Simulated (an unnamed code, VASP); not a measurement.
## Two plane-wave programs on Ta4C3

INCAR

```
SYSTEM = Ta4C3
PREC = Accurate
ENCUT = 520
EDIFF = 1E-6
ISMEAR = 0
SIGMA = 0.15
LREAL = .False.
LASPH = .True.
NELM = 100
ALGO = Normal
ISIF = 2
LWAVE = .False.
LCHARG = .False.
GGA = PS
NBANDS = 37
```

Contents of KPOINTS:

```
Automatic mesh
0
Gamma
  12 12 12
  0 0 0
```

POSCAR

```
Ta4C3
1.0
    1.5516367303      0.8958378839     10.1645109695
   -1.5516367303      0.8958378839     10.1645109695
    0.0000000000     -1.7916757678     10.1645109695
Ta C
4 3
Direct
    0.3733722057      0.3733722057      0.3733722057
    0.6244615989      0.6244615989      0.6244615989
    0.2096180968      0.2096180968      0.2096180968
    0.7878386708      0.7878386708      0.7878386708
    0.5025935066      0.5025935066      0.5025935066
    0.9960170748      0.9960170748      0.9960170748
    0.0845400886      0.0845400886      0.0845400886
```

Input for the unnamed code:

```yaml
crystal:
  lattice:
    - [1.5516367303, 0.8958378839, 10.1645109695]
    - [-1.5516367303, 0.8958378839, 10.1645109695]
    - [0.0, -1.7916757678, 10.1645109695]
  atoms:
    - { symbol: Ta, position: [0.3733722057, 0.3733722057, 0.3733722057] }
    - { symbol: Ta, position: [0.6244615989, 0.6244615989, 0.6244615989] }
    - { symbol: Ta, position: [0.2096180968, 0.2096180968, 0.2096180968] }
    - { symbol: Ta, position: [0.7878386708, 0.7878386708, 0.7878386708] }
    - { symbol: C, position: [0.5025935066, 0.5025935066, 0.5025935066] }
    - { symbol: C, position: [0.9960170748, 0.9960170748, 0.9960170748] }
    - { symbol: C, position: [0.0845400886, 0.0845400886, 0.0845400886] }
basis:
  ecutwfc: 420
kpoints:
  mp_grid: { grid: [12, 12, 12] }
hamiltonian:
  xc: pbesol
scf:
  occupations: { method: gaussian, width: 0.15 }
output:
  forces: true
  stress: true
  eigenvalues: true
```

Alike in both runs: task single point; functional PBEsol; k mesh 12 × 12 × 12; occupations gaussian, width 0.15 eV; no spin polarisation.

|  | VASP | unnamed code |
| --- | --- | --- |
| version | VASP 6.6.1 | unnamed code |
| potentials or method | VASP PAW PBE potentials, release 64 (Ta_pv, C) | scalar-relativistic, plane waves, PAW |
| plane-wave cutoff (eV) | 520 | 420 |
| valence electrons in the cell | 56 | 64 |

```tsv
	VASP	unnamed code	unnamed code less VASP
gap on the k mesh at the Fermi level (eV)	none	none	-
pressure (GPa)	2.3	1.5	-0.74
traceless stress, the component that is largest in VASP (GPa)	-1.55	-1.52	+0.025
rms of the force components (eV/Å)	0.951	0.948	-0.0033
```

VASP's potentials were made for PBE, not for PBEsol. Atom by atom the forces differ by 0.014 eV/Å (rms over components). A gap of «none» marks a metal or a gap that the smearing closes. The functional is the same, so the differences come from potentials, cutoffs and numerics. VASP's potentials hold 56 valence electrons a cell and the unnamed code's 64, so a difference there can come from the potentials and not from the codes.

Spin-orbit coupling is off throughout.

How long it took:

|  | unnamed code | VASP |
| --- | --- | --- |
| wall time | 54 s | not given |
| run on | 2 threads | 1 core |
| processor | Intel Xeon at 2.5 GHz (Skylake/Cascade Lake) | AMD EPYC 9R45 (Zen 5) |
| launch command | `dft run input.yaml --threads 2 --pin off --max-ram 5120MiB --backend cpu --events-out ev --progress --plain --runs-dir out` | `mpirun -np 1 vasp_std > vasp.out` |

Each run was timed once on a host shared with other jobs, which can slow it. A run may also have computed things that aren't shown. The unnamed code was a development build.
